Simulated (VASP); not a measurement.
# BiS in VASP: notebook

BiS is run at these levels: PBE; tasks: single point.

Everything below comes from runs of VASP 6.6.1. Logs are shortened: lines on timing, memory, paths and dates and some standing lists are left out, and cuts for length are marked.

**1. The cell of the first run**

Symmetry: Pm-3m, No. 221, cubic system. Conventional cell: a = 3.976 Å, b = 3.976 Å, c = 3.976 Å, α = 90.00°, β = 90.00°, γ = 90.00°. Within 4.5 Å of Bi (site symmetry m-3m) lie 8 S at 3.44 Å and 6 Bi at 3.98 Å. S (site symmetry m-3m) has 8 Bi at 3.44 Å and 6 S at 3.98 Å within 4.5 Å.

**2. Single point, PBE (volume scaled by 0.98)**

INCAR reads:

```
PREC     = Accurate       # precision mode
ENCUT    = 520            # plane-wave cutoff, eV
EDIFF    = 1E-6           # SCF threshold, eV
ISMEAR   = -1             # smearing method
SIGMA    = 0.05           # smearing width, eV
LREAL    = False          # projectors in reciprocal space
LASPH    = True           # aspherical terms in the spheres
NELM     = 60             # most SCF steps
ALGO     = Normal         # electronic algorithm
ISIF     = 2              # what is computed and relaxed
LWAVE    = False          # write WAVECAR
LCHARG   = False          # write CHGCAR
GGA      = PE             # functional
NBANDS   = 18             # bands
```

KPOINTS reads:

```
Automatic mesh
0
Gamma
  7 7 7
```

POSCAR reads:

```
BiS
1.0
    3.9760781323      0.0000000000      0.0000000000
    0.0000000000      3.9760781323      0.0000000000
    0.0000000000      0.0000000000      3.9760781323
Bi S
1 1
Direct
    0.5000000000      0.5000000000      0.5000000000
    0.0000000000      0.0000000000      0.0000000000
```

Potentials or basis: VASP PAW PBE potentials, release 64 (Bi_d, S).

On the command line:

```
$ cat potpaw_PBE.64/Bi_d/POTCAR potpaw_PBE.64/S/POTCAR > POTCAR
$ mpirun -np 1 vasp_std > vasp.out
```

OUTCAR:

```text
PREC = Accurate
   ENCUT = 520
   EDIFF = 1E-6
   ISMEAR = -1
   LREAL = False
   LASPH = True
   NELM = 60
   ISIF = 2
   GGA = PE

 ion  position               nearest neighbor table
   1  0.500  0.500  0.500-
   2  0.000  0.000  0.000-

  LATTYP: Found a simple cubic cell.
 ALAT       =     3.9760781323

  Lattice vectors:

 A1 = (   3.9760781323,   0.0000000000,   0.0000000000)
 A2 = (   0.0000000000,   3.9760781323,   0.0000000000)
 A3 = (   0.0000000000,   0.0000000000,   3.9760781323)

Analysis of symmetry for initial positions (statically):
=====================================================================
 Subroutine PRICEL returns:
 Original cell was already a primitive cell.

 Routine SETGRP: Setting up the symmetry group for a
 simple cubic supercell.

 Subroutine GETGRP returns: Found 48 space group operations
 (whereof 48 operations were pure point group operations)
 out of a pool of 48 trial point group operations.

The static configuration has the point symmetry O_h .

Analysis of symmetry for dynamics (positions and initial velocities):
=====================================================================
 Subroutine PRICEL returns:
 Original cell was already a primitive cell.

 Routine SETGRP: Setting up the symmetry group for a
 simple cubic supercell.

 Subroutine GETGRP returns: Found 48 space group operations
 (whereof 48 operations were pure point group operations)
 out of a pool of 48 trial point group operations.

The dynamic configuration has the point symmetry O_h .

 Subroutine INISYM returns: Found 48 space group operations
 (whereof 48 operations are pure point group operations),
 and found     1 'primitive' translations

----------------------------------------------------------------------------------------

                                     Primitive cell

  volume of cell :      62.8586

  direct lattice vectors                    reciprocal lattice vectors
     3.976078132  0.000000000  0.000000000     0.251504112  0.000000000  0.000000000
     0.000000000  3.976078132  0.000000000     0.000000000  0.251504112  0.000000000
     0.000000000  0.000000000  3.976078132     0.000000000  0.000000000  0.251504112

  length of vectors
     3.976078132  3.976078132  3.976078132     0.251504112  0.251504112  0.251504112

  position of ions in fractional coordinates (direct lattice)
     0.500000000  0.500000000  0.500000000
     0.000000000  0.000000000  0.000000000

  ion indices of the primitive-cell ions
   primitive index   ion index
                 1           1
                 2           2

----------------------------------------------------------------------------------------

 KPOINTS: Automatic mesh

Automatic generation of k-mesh.
 Grid dimensions read from file:
 generate k-points for:    7    7    7

 Generating k-lattice:

  Cartesian coordinates                     Fractional coordinates (reciprocal lattice)
     0.035929159  0.000000000  0.000000000     0.142857143  0.000000000  0.000000000
     0.000000000  0.035929159  0.000000000     0.000000000  0.142857143  0.000000000
     0.000000000  0.000000000  0.035929159     0.000000000  0.000000000  0.142857143

  Length of vectors
     0.035929159  0.035929159  0.035929159

  Shift w.r.t. Gamma in fractional coordinates (k-lattice)
     0.000000000  0.000000000  0.000000000

 Subroutine IBZKPT returns following result:
 ===========================================

 Found     20 irreducible k-points:

 Following reciprocal coordinates:
            Coordinates               Weight
  0.000000  0.000000  0.000000      1.000000
  0.142857  0.000000  0.000000      6.000000
  0.285714  0.000000  0.000000      6.000000
  0.428571  0.000000  0.000000      6.000000
  0.142857  0.142857  0.000000     12.000000
  0.285714  0.142857  0.000000     24.000000
[... 12 lines left out ...]
  0.428571  0.428571  0.285714     24.000000
  0.428571  0.428571  0.428571      8.000000
   k-points           NKPTS =     20   k-points in BZ     NKDIM =     20   number of bands    NBANDS=     18
   number of dos      NEDOS =    301   number of ions     NIONS =      2
   total plane-waves  NPLWV =  27000
   dimension x,y,z NGX =    30 NGY =   30 NGZ =   30
   dimension x,y,z NGXF=    60 NGYF=   60 NGZF=   60
   ions per type =               1   1
   NGX,Y,Z   is equivalent  to a cutoff of  12.54, 12.54, 12.54 a.u.
   NGXF,Y,Z  is equivalent  to a cutoff of  25.09, 25.09, 25.09 a.u.
 SYSTEM =  unknown system
   PREC   = accura    normal or accurate (medium, high low for compatibility)
   ISTART =      0    job   : 0-new  1-cont  2-samecut
   ICHARG =      2    charge: 1-file 2-atom 10-const
   ISPIN  =      1    spin polarized calculation?
   LNONCOLLINEAR =      F non collinear calculations
   LSORBIT =      F    spin-orbit coupling
   LASPH  =      T    aspherical Exc in radial PAW
   ENCUT  =  520.0 eV  38.22 Ry    6.18 a.u.   7.39  7.39  7.39*2*pi/ulx,y,z
[... 88 lines left out ...]
[... 10 lines left out ...]
     17      14.6664      0.00000
     18      15.0802      0.00000

 k-point     4 :       0.4286    0.0000    0.0000
  band No.  band energies     occupation
      1     -19.0588      2.00000
      2     -19.0276      2.00000
      3     -19.0205      2.00000
      4     -19.0205      2.00000
      5     -19.0111      2.00000
      6      -7.4774      2.00000
[... 10 lines left out ...]
     17      15.6732      0.00000
     18      15.6776      0.00000

 k-point     5 :       0.1429    0.1429    0.0000
  band No.  band energies     occupation
      1     -19.0563      2.00000
      2     -19.0501      2.00000
      3     -19.0153      2.00000
      4     -19.0135      2.00000
      5     -19.0133      2.00000
      6      -8.2342      2.00000
[... 10 lines left out ...]
     17      14.3530      0.00000
     18      14.8635      0.00000

 k-point     6 :       0.2857    0.1429    0.0000
  band No.  band energies     occupation
      1     -19.0548      2.00000
      2     -19.0369      2.00000
      3     -19.0194      2.00000
      4     -19.0172      2.00000
      5     -19.0130      2.00000
      6      -7.8728      2.00000
[... 10 lines left out ...]
     17      13.9908      0.00000
     18      14.5573      0.00000

 k-point     7 :       0.4286    0.1429    0.0000
  band No.  band energies     occupation
      1     -19.0543      2.00000
      2     -19.0255      2.00000
      3     -19.0226      2.00000
      4     -19.0203      2.00000
      5     -19.0128      2.00000
      6      -7.4039      2.00000
[... 10 lines left out ...]
     17      14.2816      0.00000
     18      14.6616      0.00000

 k-point     8 :       0.2857    0.2857    0.0000
  band No.  band energies     occupation
      1     -19.0487      2.00000
      2     -19.0281      2.00000
      3     -19.0239      2.00000
      4     -19.0169      2.00000
      5     -19.0167      2.00000
      6      -7.5703      2.00000
[... 10 lines left out ...]
     17      13.6983      0.00000
     18      15.0743      0.00000
[... 145 lines left out ...]
     17      14.0527      0.00000
     18      15.7248      0.00000

 k-point    16 :       0.4286    0.4286    0.1429
  band No.  band energies     occupation
      1     -19.0362      2.00000
      2     -19.0309      2.00000
      3     -19.0215      2.00000
      4     -19.0214      2.00000
      5     -19.0102      2.00000
      6      -7.0348      2.00000
[... 10 lines left out ...]
     17      13.5164      0.00000
     18      16.5654      0.00000

 k-point    17 :       0.2857    0.2857    0.2857
  band No.  band energies     occupation
      1     -19.0277      2.00000
      2     -19.0277      2.00000
      3     -19.0234      2.00000
      4     -19.0228      2.00000
      5     -19.0228      2.00000
      6      -7.2634      2.00000
[... 10 lines left out ...]
     17      15.2108      0.00000
     18      15.2112      0.00000

 k-point    18 :       0.4286    0.2857    0.2857
  band No.  band energies     occupation
      1     -19.0274      2.00000
      2     -19.0267      2.00000
      3     -19.0262      2.00000
      4     -19.0225      2.00000
      5     -19.0160      2.00000
      6      -7.0531      2.00000
[... 10 lines left out ...]
     17      16.0016      0.00000
     18      16.0970      0.00000

 k-point    19 :       0.4286    0.4286    0.2857
  band No.  band energies     occupation
      1     -19.0301      2.00000
      2     -19.0259      2.00000
      3     -19.0259      2.00000
      4     -19.0215      2.00000
      5     -19.0099      2.00000
      6      -6.9507      2.00000
[... 10 lines left out ...]
     17      15.7493      0.00000
     18      17.6909      0.00000

 k-point    20 :       0.4286    0.4286    0.4286
  band No.  band energies     occupation
      1     -19.0295      2.00000
      2     -19.0294      2.00000
      3     -19.0294      2.00000
      4     -19.0097      2.00000
      5     -19.0097      2.00000
      6      -6.8804      2.00000
[... 10 lines left out ...]
     17      17.7363      0.00000
     18      17.9737      0.00000

------------------------ aborting loop because EDIFF is reached ----------------------------------------

  FORCE on cell =-STRESS in cart. coord.  units (eV):
  Direction    XX          YY          ZZ          XY          YZ          ZX
  --------------------------------------------------------------------------------------
  -------------------------------------------------------------------------------------
  Total       -4.2395831     -4.2395831     -4.2395831     -0.0000000      0.0000000      0.0000000
  in kB     -108.0610051   -108.0610051   -108.0610051     -0.0000000      0.0000000      0.0000000
  external PRESSURE =    -108.0610051 kB  Pullay stress =       0.0000000 kB

 VOLUME and BASIS-vectors are now :
 -----------------------------------------------------------------------------
  energy-cutoff  :      520.00
  volume of cell :       62.86
      direct lattice vectors                 reciprocal lattice vectors
     3.976078132  0.000000000  0.000000000     0.251504112  0.000000000  0.000000000
     0.000000000  3.976078132  0.000000000     0.000000000  0.251504112  0.000000000
     0.000000000  0.000000000  3.976078132     0.000000000  0.000000000  0.251504112

 POSITION                                       TOTAL-FORCE (eV/Angst)
 -----------------------------------------------------------------------------------
      1.98804      1.98804      1.98804         0.000000      0.000000      0.000000
      0.00000      0.00000      0.00000         0.000000      0.000000      0.000000
 -----------------------------------------------------------------------------------
    total drift:                                0.000000      0.000000      0.000000

  FREE ENERGIE OF THE ION-ELECTRON SYSTEM (eV)
  ---------------------------------------------------
  free  energy   TOTEN  =        -7.1950444467 eV

  energy  without entropy=       -7.1842561788  energy(sigma->0) =       -7.18965031
```

Run time: 33 s. Hardware: 1 thread of AMD EPYC 7R13, shared host; peak memory 0.14 GiB.

What came out:

- Free energy: -7.1950 eV
- Pressure: -10.8 GPa

Caveat: spin-orbit coupling is left out, which moves the levels of the heavy elements.

**3. Single point, PBE (volume scaled by 1.02)**

INCAR reads:

```
SYSTEM = BiS
  ALGO = Normal
  EDIFF = 1E-6
  ENCUT = 520
  GGA = PE
  ISIF = 2
  ISMEAR = -1
  LASPH = .True.
  LCHARG = .False.
  LREAL = .False.
  LWAVE = .False.
  NBANDS = 18
  NELM = 60
  PREC = Accurate
  SIGMA = 0.05
```

KPOINTS reads:

```
k-points
0
Gamma
  7 7 7
  0 0 0
```

POSCAR reads:

```
BiS
1.0
    4.0294546777      0.0000000000      0.0000000000
    0.0000000000      4.0294546777      0.0000000000
    0.0000000000      0.0000000000      4.0294546777
Bi S
1 1
Direct
    0.5000000000      0.5000000000      0.5000000000
    0.0000000000      0.0000000000      0.0000000000
```

Potentials or basis: VASP PAW PBE potentials, release 64 (Bi_d, S).

On the command line:

```
$ cat potpaw_PBE.64/Bi_d/POTCAR potpaw_PBE.64/S/POTCAR > POTCAR
$ mpirun -np 1 vasp_std > vasp.out
```

Wall time 33 s (1 thread of AMD EPYC 7R13, shared host); peak memory 0.14 GiB.

The run converged. Its results:

* Free energy: -7.0201 eV
* Pressure: -11.1 GPa

Levels at points of the mesh, in eV from the Fermi level:
```tsv
k point	band 8	band 9	band 10	band 11	band 12	band 13
(0.00, 0.00, 0.00)	-2.11	-2.11	-2.11	2.44	2.44	2.44
```

Caveat: spin-orbit coupling is left out, which moves the levels of the heavy elements.

**4. Single point, PBE (volume scaled by 1.04)**

INCAR reads:

```
  PREC = Accurate
  ENCUT = 520
  EDIFF = 1E-6
  ISMEAR = -1
  SIGMA = 0.05
  LREAL = False
  LASPH = True
  NELM = 60
  ALGO = Normal
  ISIF = 2
  LWAVE = False
  LCHARG = False
  GGA = PE
  NBANDS = 18
```

KPOINTS reads:

```
regular mesh
0
Gamma
  7 7 7
```

POSCAR reads:

```
BiS
1.0
    4.0556207010      0.0000000000      0.0000000000
    0.0000000000      4.0556207010      0.0000000000
    0.0000000000      0.0000000000      4.0556207010
Bi S
1 1
Direct
    0.5000000000      0.5000000000      0.5000000000
    0.0000000000      0.0000000000      0.0000000000
```

On the command line:

```
$ cat potpaw_PBE.64/Bi_d/POTCAR potpaw_PBE.64/S/POTCAR > POTCAR
$ mpirun -np 1 vasp_std > vasp.out
```

Wall time 30 s (1 thread of AMD EPYC 7R13, shared host); peak memory 0.14 GiB.

Results (log left out):

```
Free energy : -6.9311 eV
Pressure    : -11.2 GPa
```

Levels at points of the mesh, in eV from the Fermi level:
```csv
k point,band 6,band 7,band 8,band 9,band 10,band 11,band 12,band 13,band 14,band 15
"(0.00, 0.00, 0.00)",-12.85,-10.06,-2.05,-2.05,-2.05,2.36,2.36,2.36,4.60,4.60
```

Caveat: spin-orbit coupling is left out, which moves the levels of the heavy elements.

**5. Single point, PBE (volume scaled by 1.06)**

INCAR reads:

```
PREC     = Accurate       # precision mode
ENCUT    = 520            # plane-wave cutoff, eV
EDIFF    = 1E-6           # SCF threshold, eV
ISMEAR   = -1             # smearing method
SIGMA    = 0.05           # smearing width, eV
LREAL    = F              # projectors in reciprocal space
LASPH    = T              # aspherical terms in the spheres
NELM     = 100            # most SCF steps
ALGO     = Normal         # electronic algorithm
ISIF     = 2              # what is computed and relaxed
LWAVE    = F              # write WAVECAR
LCHARG   = F              # write CHGCAR
GGA      = PE             # functional
NBANDS   = 18             # bands
```

KPOINTS reads:

```
Automatic mesh
0
Gamma
  7 7 7
```

POSCAR reads:

```
BiS
1.0
    4.0814533765      0.0000000000      0.0000000000
    0.0000000000      4.0814533765      0.0000000000
    0.0000000000      0.0000000000      4.0814533765
Bi S
1 1
Direct
    0.5000000000      0.5000000000      0.5000000000
    0.0000000000      0.0000000000      0.0000000000
```

On the command line:

```
$ cat potpaw_PBE.64/Bi_d/POTCAR potpaw_PBE.64/S/POTCAR > POTCAR
$ mpirun -np 1 vasp_std > vasp.out
```

Wall time 31 s (1 thread of AMD EPYC 7R13, shared host); peak memory 0.14 GiB.

It converged, with:

```
Free energy : -6.8413 eV
Pressure    : -11.3 GPa
```

Levels at points of the mesh, in eV from the Fermi level:
| k point | band 7 | band 8 | band 9 | band 10 | band 11 | band 12 | band 13 | band 14 |
| --- | --- | --- | --- | --- | --- | --- | --- | --- |
| (0.00, 0.00, 0.00) | -10.08 | -2.00 | -2.00 | -2.00 | 2.29 | 2.29 | 2.29 | 4.65 |

Caveat: spin-orbit coupling is left out, which moves the levels of the heavy elements.

**6. Single point, PBE (atoms moved at random)**

INCAR reads:

```
SYSTEM = BiS
PREC = Accurate ; ENCUT = 520
EDIFF = 1E-7 ; ISMEAR = -1
SIGMA = 0.05 ; LREAL = .FALSE.
LASPH = .TRUE. ; NELM = 80
ALGO = Normal ; ISIF = 2
LWAVE = .FALSE. ; LCHARG = .TRUE.
GGA = PE ; LELF = .TRUE.
LVHAR = .TRUE. ; NBANDS = 18
```

KPOINTS reads:

```
Automatic mesh
0
G
  7 7 7
  0 0 0
```

POSCAR reads:

```
BiS
1.0
    4.0029443400      0.0000000000      0.0000000000
    0.0000000000      4.0029443400      0.0000000000
    0.0000000000      0.0000000000      4.0029443400
Bi S
1 1
Direct
    0.4902620000      0.4902460000      0.4982210000
   -0.0004930000     -0.0020530000      0.0044410000
```

Potentials or basis: VASP PAW PBE potentials, release 64 (Bi_d, S).

On the command line:

```
$ cat potpaw_PBE.64/Bi_d/POTCAR potpaw_PBE.64/S/POTCAR > POTCAR
$ mpirun -np 1 vasp_std > vasp.out
```

Run time: 5.2 min. Hardware: 1 thread of AMD EPYC 7R13, shared host; peak memory 0.28 GiB.

Results (log left out):

```yaml
Free_energy: -7.1113 eV
Pressure: -11.0 GPa
Largest_force: 0.113 eV/Å
```

Forces in eV/Å, atoms in the order of the input:
```
Bi  -0.077 -0.064 -0.052
S    0.077  0.064  0.052
```

Levels at points of the mesh, in eV from the Fermi level:
```csv
k point,band 6,band 7,band 8,band 9,band 10,band 11,band 12,band 13,band 14,band 15
"(0.00, 0.00, 0.00)",-13.08,-10.03,-2.18,-2.18,-2.18,2.50,2.50,2.52,4.51,4.52
```

Caveat: the cell differs from its parent crystal (atoms moved at random); spin-orbit coupling is left out, which moves the levels of the heavy elements.

**7. The runs side by side**

```csv
cell,gap on the mesh (eV),pressure (GPa)
"a = 3.976 Å, 2 atoms",none,-10.8
"a = 4.029 Å, 2 atoms",none,-11.1
"a = 4.056 Å, 2 atoms",none,-11.2
"a = 4.081 Å, 2 atoms",none,-11.3
"a = 4.003 Å, 2 atoms",none,-11.0
```

Alike in all rows: task single point; level PBE; potentials or basis VASP PAW PBE potentials, release 64 (Bi_d, S); no spin polarisation; k mesh 7 × 7 × 7; cutoff (eV) 520; smearing fermi-dirac 0.05 eV.

Caveats: spin-orbit coupling is left out, which moves the levels of the heavy elements.

Absolute energies hang on the potentials; compare differences alone.
